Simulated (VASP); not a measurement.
# As3P2 (R-3c) in VASP: a series of runs

Runs on As3P2. Level: PBE. Tasks: single point, relaxation of cell and atoms.

All numbers are computed with VASP 6.6.1; they aren't measurements. Logs are shortened: lines on timing, memory, paths and dates and some standing lists are left out, and cuts for length are marked.

## (1) The cell of the first run

It takes space group R-3c (No. 167, trigonal). Conventional cell: a = 6.410 Å, b = 6.410 Å, c = 17.195 Å, α = 90.00°, β = 90.00°, γ = 120.00°. P (site symmetry 3) has 6 As at 2.51 to 2.58 Å and 1 P at 3.28 Å within 3.3 Å. Within 3.3 Å of As (site symmetry 2) lie 4 P at 2.51 to 2.58 Å and 2 As at 3.28 Å.

## (2) Single point, PBE

INCAR

```
  PREC = Accurate
  ENCUT = 520
  EDIFF = 1E-7
  ISMEAR = 0
  SIGMA = 0.1
  LREAL = F
  LASPH = T
  NELM = 80
  ALGO = Fast
  ISIF = 2
  LWAVE = F
  LCHARG = F
  GGA = PE
  NBANDS = 36
```

KPOINTS

```
Automatic mesh
0
Gamma
  3 3 3
```

POSCAR

```
As3P2
1.0
    3.2050286772      1.8504241695      5.7315773178
   -3.2050286772      1.8504241695      5.7315773178
    0.0000000000     -3.7008483391      5.7315773178
P As
4 6
Direct
    0.8454953586      0.8454953586      0.8454953586
    0.6545046414      0.6545046414      0.6545046414
    0.1545046414      0.1545046414      0.1545046414
    0.3454953586      0.3454953586      0.3454953586
    0.0452557985      0.4547442015      0.7500000000
    0.7500000000      0.0452557985      0.4547442015
    0.4547442015      0.7500000000      0.0452557985
    0.9547442015      0.5452557985      0.2500000000
    0.2500000000      0.9547442015      0.5452557985
    0.5452557985      0.2500000000      0.9547442015
```

Potentials or basis: VASP PAW PBE potentials, release 64 (P, As).

Command:

```
$ cat potpaw_PBE.64/P/POTCAR potpaw_PBE.64/As/POTCAR > POTCAR
$ mpirun -np 1 vasp_std > vasp.out
```

OUTCAR:

```text
PREC = Accurate
   ENCUT = 520
   EDIFF = 1E-7
   ISMEAR = 0
   LREAL = F
   LASPH = T
   NELM = 80
   ISIF = 2
   GGA = PE

 ion  position               nearest neighbor table
   1  0.845  0.845  0.845-   7 2.51   5 2.51   6 2.51   9 2.58   8 2.58  10 2.58
   2  0.655  0.655  0.655-   6 2.51   5 2.51   7 2.51  10 2.58   8 2.58   9 2.58
   3  0.155  0.155  0.155-  10 2.51   8 2.51   9 2.51   6 2.58   5 2.58   7 2.58
   4  0.345  0.345  0.345-   9 2.51   8 2.51  10 2.51   7 2.58   5 2.58   6 2.58
   5  0.045  0.455  0.750-   1 2.51   2 2.51   3 2.58   4 2.58
   6  0.750  0.045  0.455-   2 2.51   1 2.51   3 2.58   4 2.58
   7  0.455  0.750  0.045-   1 2.51   2 2.51   4 2.58   3 2.58
   8  0.955  0.545  0.250-   3 2.51   4 2.51   1 2.58   2 2.58
   9  0.250  0.955  0.545-   4 2.51   3 2.51   1 2.58   2 2.58
  10  0.545  0.250  0.955-   3 2.51   4 2.51   2 2.58   1 2.58

  LATTYP: Found a trigonal (rhomboedric) cell.
 ALAT       =     6.8225550184
 COS(alpha) =     0.5586331188

  Lattice vectors:

 A1 = (   3.2050286772,   1.8504241695,   5.7315773178)
 A2 = (  -3.2050286772,   1.8504241695,   5.7315773178)
 A3 = (   0.0000000000,  -3.7008483391,   5.7315773178)

Analysis of symmetry for initial positions (statically):
=====================================================================
 Subroutine PRICEL returns:
 Original cell was already a primitive cell.

 Routine SETGRP: Setting up the symmetry group for a
 trigonal (rhombohedral) supercell.

 Subroutine GETGRP returns: Found 12 space group operations
 (whereof  6 operations were pure point group operations)
 out of a pool of 12 trial point group operations.

The static configuration has the point symmetry S_6 .
 The point group associated with its full space group is D_3d.

Analysis of symmetry for dynamics (positions and initial velocities):
=====================================================================
 Subroutine PRICEL returns:
 Original cell was already a primitive cell.

 Routine SETGRP: Setting up the symmetry group for a
 trigonal (rhombohedral) supercell.

 Subroutine GETGRP returns: Found 12 space group operations
 (whereof  6 operations were pure point group operations)
 out of a pool of 12 trial point group operations.

The dynamic configuration has the point symmetry S_6 .
 The point group associated with its full space group is D_3d.

 Subroutine INISYM returns: Found 12 space group operations
[... 102 lines left out ...]
   POTIM  = 0.5000    time-step for ionic-motion
   TEBEG  =    0.0;   TEEND  =   0.0 temperature during run
   PSTRESS=    0.0 pullay stress
   NELECT =      50.0000    total number of electrons
   NUPDOWN=      -1.0000    fix difference up-down
   EMIN   =  10.00;   EMAX   =-10.00  energy-range for DOS
   EFERMI =   0.00;   METHOD = LEGACY
   ISMEAR =     0;   SIGMA  =   0.10  broadening in eV -4-tet -1-fermi 0-gaus
   EFERMI_NEDOS =   21; number of points for ismear=-14 and -15
   IALGO  =     68    algorithm
   IMIX   =      4    mixing-type and parameters
     AMIX     =   0.40;   BMIX     =  1.00
     AMIX_MAG =   1.60;   BMIX_MAG =  1.00
  volume/ion in A,a.u.               =      20.40       137.63
  Fermi-wavevector in a.u.,A,eV,Ry     =   1.024602  1.936217 14.283528  1.049810
  Thomas-Fermi vector in A             =   2.158398
   LORBIT       =      0    0 simple, 1 ext, 2 COOP (PROOUT), +10 PAW based schemes
   GGA     = PE    functional components
   LHFCALC =     F    Hartree Fock is set to
   AEXX    =    0.0000 exact exchange contribution
   IVDW    =     0    specifies the selected vdW correction
   LEPSILON=     F    determine dielectric tensor
   LRPA    =     F    only Hartree local field effects (RPA)
 non-spin polarized calculation
 RMM-DIIS sequential band-by-band and
 Gauss-broadening in eV      SIGMA  =   0.10
  energy-cutoff  :      520.00
  volume of cell :      203.95
 maximum number of plane-waves:      5506
 NGX is ok and might be reduce to    54

 number of electron      50.0000002 magnetization

 Free energy of the ion-electron system (eV)
  ---------------------------------------------------
  ext. energy  EPLUGINS =         0.00000000
  ---------------------------------------------------
  free energy    TOTEN  =       -45.76979961 eV

  energy without entropy =      -45.74577222  energy(sigma->0) =      -45.75778592

 E-fermi :   5.6111     XC(G=0):  -9.9424

 val. band max:        5.4891210071   @ k =   0.0000   0.0000   0.0000
 cond. band min:       5.6426527037   @ k =   0.3333   0.3333   0.0000
 fundamental gap:      0.1535316966
 Fermi energy:         5.6110867386

 k-point     1 :       0.0000    0.0000    0.0000
  band No.  band energies     occupation
      1      -9.5205      2.00000
      2      -6.6435      2.00000
      3      -6.0287      2.00000
      4      -5.5649      2.00000
      5      -5.5649      2.00000
      6      -5.2556      2.00000
[... 223 lines left out ...]
     35       9.3258      0.00000
     36      10.1959      0.00000

------------------------ aborting loop because EDIFF is reached ----------------------------------------

  FORCE on cell =-STRESS in cart. coord.  units (eV):
  Direction    XX          YY          ZZ          XY          YZ          ZX
  --------------------------------------------------------------------------------------
  -------------------------------------------------------------------------------------
  Total        0.1902653      0.1902653      0.2784133      0.0000000     -0.0000000      0.0000000
  in kB        1.4946570      1.4946570      2.1871163      0.0000000     -0.0000000      0.0000000
  external PRESSURE =       1.7254768 kB  Pullay stress =       0.0000000 kB

 VOLUME and BASIS-vectors are now :
 -----------------------------------------------------------------------------
  energy-cutoff  :      520.00
  volume of cell :      203.95
      direct lattice vectors                 reciprocal lattice vectors
     3.205028677  1.850424170  5.731577318     0.156004844  0.090069439  0.058157347
    -3.205028677  1.850424170  5.731577318    -0.156004844  0.090069439  0.058157347
     0.000000000 -3.700848339  5.731577318     0.000000000 -0.180138878  0.058157347

 POSITION                                       TOTAL-FORCE (eV/Angst)
 -----------------------------------------------------------------------------------
      0.00000     -0.00000     14.53807        -0.000000     -0.000000      0.030116
      0.00000     -0.00000     11.25403        -0.000000      0.000000     -0.030116
      0.00000     -0.00000      2.65667        -0.000000      0.000000     -0.030116
      0.00000     -0.00000      5.94070        -0.000000     -0.000000      0.030116
     -1.31242     -1.85042      7.16447         0.017983      0.000000     -0.000000
      2.25873     -0.21138      7.16447        -0.008992      0.015574     -0.000000
     -0.94630      2.06180      7.16447        -0.008992     -0.015574     -0.000000
      1.31242      1.85042     10.03026        -0.017983      0.000000     -0.000000
     -2.25873      0.21138     10.03026         0.008992     -0.015574     -0.000000
      0.94630     -2.06180     10.03026         0.008992      0.015574     -0.000000
 -----------------------------------------------------------------------------------
    total drift:                               -0.000000     -0.000000      0.000000

  FREE ENERGIE OF THE ION-ELECTRON SYSTEM (eV)
  ---------------------------------------------------
  free  energy   TOTEN  =       -45.7697996109 eV

  energy  without entropy=      -45.7457722218  energy(sigma->0) =      -45.75778592
```

OSZICAR:

```text
N       E                     dE             d eps       ncg     rms          rms(c)
DAV:   1     0.193284572303E+03    0.19328E+03   -0.19988E+04   432   0.118E+03
DAV:   2    -0.289690978852E+02   -0.22225E+03   -0.21058E+03   532   0.186E+02
DAV:   3    -0.455429433836E+02   -0.16574E+02   -0.15993E+02   560   0.494E+01
DAV:   4    -0.459406815707E+02   -0.39774E+00   -0.39366E+00   528   0.799E+00
DAV:   5    -0.459519427760E+02   -0.11261E-01   -0.11249E-01   560   0.124E+00    0.101E+01
RMM:   6    -0.457964893257E+02    0.15545E+00   -0.21829E-01   444   0.134E+00    0.595E+00
RMM:   7    -0.457722963082E+02    0.24193E-01   -0.16230E-01   470   0.129E+00    0.739E-01
RMM:   8    -0.457692702930E+02    0.30260E-02   -0.22823E-02   488   0.645E-01    0.148E-01
RMM:   9    -0.457696514993E+02   -0.38121E-03   -0.37291E-03   550   0.250E-01    0.119E-01
RMM:  10    -0.457697872070E+02   -0.13571E-03   -0.63254E-04   525   0.118E-01    0.550E-02
RMM:  11    -0.457697963276E+02   -0.91207E-05   -0.19672E-04   561   0.583E-02    0.293E-02
RMM:  12    -0.457697993751E+02   -0.30475E-05   -0.42954E-05   595   0.265E-02    0.282E-02
RMM:  13    -0.457698000004E+02   -0.62526E-06   -0.68667E-06   540   0.998E-03    0.390E-02
RMM:  14    -0.457697992512E+02    0.74913E-06   -0.27051E-06   510   0.759E-03    0.199E-02
RMM:  15    -0.457697996330E+02   -0.38175E-06   -0.57608E-07   476   0.332E-03    0.437E-03
RMM:  16    -0.457697996109E+02    0.22123E-07   -0.15995E-07   346   0.165E-03
   1 F= -.45769800E+02 E0= -.45757786E+02  d E =-.240274E-01
```

Wall time 1.8 min (1 thread of Oxide Virtual Turin-like, shared host); peak memory 0.35 GiB.

What came out:

* Free energy: -45.7698 eV
* Pressure: 0.2 GPa
* Largest force: 0.030 eV/Å
* Band gap on the k mesh: zero (bands 25 and 26 overlap by 0.24 eV)

Forces on the atoms (eV/Å):
```
P    0.000  0.000  0.030
P    0.000  0.000 -0.030
P    0.000  0.000 -0.030
P    0.000  0.000  0.030
As   0.018  0.000  0.000
As  -0.009  0.016  0.000
As  -0.009 -0.016  0.000
As  -0.018  0.000  0.000
As   0.009 -0.016  0.000
As   0.009  0.016  0.000
```

Caveat: the k points lie up to 0.40 Å⁻¹ apart.

## (3) Relaxation of cell and atoms, PBE

This run uses another cell than the first one, of 19.72 Å³/atom.

INCAR

```
SYSTEM = As3P2
ALGO     = Normal         ! electronic algorithm
EDIFF    = 1E-6           ! SCF threshold, eV
EDIFFG   = -0.04          ! ionic threshold
ENCUT    = 600            ! plane-wave cutoff, eV
GGA      = PE             ! functional
IBRION   = 2              ! ionic algorithm
ISIF     = 3              ! what is computed and relaxed
ISMEAR   = 0              ! smearing method
LASPH    = .TRUE.         ! aspherical terms in the spheres
LCHARG   = .FALSE.        ! write CHGCAR
LREAL    = .FALSE.        ! projectors in reciprocal space
LWAVE    = .FALSE.        ! write WAVECAR
NELM     = 80             ! most SCF steps
NSW      = 90             ! ionic steps
PREC     = Accurate       ! precision mode
SIGMA    = 0.1            ! smearing width, eV
```

KPOINTS

```
k-points
0
G
  3 3 3
  0 0 0
```

POSCAR

```
As3P2
1.0
    3.1508072961      1.8191194405      5.7349424376
   -3.1508072961      1.8191194405      5.7349424376
    0.0000000000     -3.6382388812      5.7349424376
P As
4 6
Direct
    0.8521800000      0.8521800000      0.8521800000
    0.6478200000      0.6478200000      0.6478200000
    0.1478200000      0.1478200000      0.1478200000
    0.3521800000      0.3521800000      0.3521800000
    0.0562500000      0.4437500000      0.7500000000
    0.7500000000      0.0562500000      0.4437500000
    0.4437500000      0.7500000000      0.0562500000
    0.9437500000      0.5562500000      0.2500000000
    0.2500000000      0.9437500000      0.5562500000
    0.5562500000      0.2500000000      0.9437500000
```

Potentials or basis: VASP PAW PBE potentials, release 64 (P, As).

Command:

```
$ cat potpaw_PBE.64/P/POTCAR potpaw_PBE.64/As/POTCAR > POTCAR
$ mpirun -np 1 vasp_std > vasp.out
```

Wall time 6.7 min (1 thread of Oxide Virtual Turin-like, shared host); peak memory 0.39 GiB.

The run converged. Its results:

| Property | Result |
| --- | --- |
| Free energy | -45.7700 eV |
| Relaxed volume | 20.40 Å³/atom |
| Relaxed cell | a = 6.825 Å, b = 6.825 Å, c = 6.825 Å, α = 56.00°, β = 56.00°, γ = 56.00° |
| Space group after relaxing (to 0.1 Å) | R-3c (No. 167) |
| Energy gained by relaxing | 17.3 meV/atom |
| Ionic steps | 12 |
| Pressure after relaxing | 0.0 GPa |
| Largest force after relaxing | 0.039 eV/Å |
| Band gap on the k mesh | zero (bands 25 and 26 overlap by 0.24 eV) |

Forces in eV/Å, atoms in the order of the input:
```
P    0.000  0.000 -0.039
P    0.000  0.000  0.039
P    0.000  0.000  0.039
P    0.000  0.000 -0.039
As  -0.012  0.000  0.000
As   0.006 -0.010  0.000
As   0.006  0.010  0.000
As   0.012  0.000  0.000
As  -0.006  0.010  0.000
As  -0.006 -0.010  0.000
```

Stress tensor (GPa, compression positive):
```
 0.09  0.00  0.00
 0.00  0.09  0.00
 0.00  0.00 -0.15
```

Step by step:
| step | energy change (eV) | largest force (eV/Å) | pressure (GPa) | volume (Å³) |
| --- | --- | --- | --- | --- |
| 1 | 0.0000 | 0.4360 | 1.29 | 197.23 |
| 2 | -0.0694 | 0.3310 | -0.37 | 201.77 |
| 3 | -0.0812 | 0.2637 | -2.12 | 207.94 |
| 4 | -0.0859 | 0.2842 | -1.59 | 205.82 |
| 5 | -0.1378 | 0.1797 | -0.87 | 204.46 |
| 6 | -0.1570 | 0.0754 | -0.07 | 203.17 |
| 7 | -0.1570 | 0.0704 | -0.02 | 203.10 |
| 8 | -0.1627 | 0.0550 | 0.10 | 202.93 |
| 9 | -0.1702 | 0.0246 | 0.43 | 202.47 |
| 10 | -0.1704 | 0.0215 | 0.50 | 202.37 |
| 11 | -0.1731 | 0.0403 | -0.04 | 204.16 |
| 12 | -0.1731 | 0.0387 | 0.01 | 203.99 |

Final structure:
```
P As
1.0
     3.20424    1.84997    5.73556
    -3.20424    1.84997    5.73556
     0.00000   -3.69994    5.73556
P As
4 6
Direct
  0.84624 0.84624 0.84624
  0.65376 0.65376 0.65376
  0.15376 0.15376 0.15376
  0.34624 0.34624 0.34624
  0.04541 0.45459 0.75000
  0.75000 0.04541 0.45459
  0.45459 0.75000 0.04541
  0.95459 0.54541 0.25000
  0.25000 0.95459 0.54541
  0.54541 0.25000 0.95459
```

Levels at points of the mesh, in eV from the Fermi level:
```tsv
k point	band 23	band 24	band 25	band 26	band 27	band 28
(0.00, 0.00, 0.00)	-0.30	-0.14	-0.09	-0.09	1.27	1.60
```

Caveat: the k points lie up to 0.40 Å⁻¹ apart in the final cell.

[end of part 1 of 2]

The gap in the log of VASP goes by the Fermi energy; the results here count the filled bands.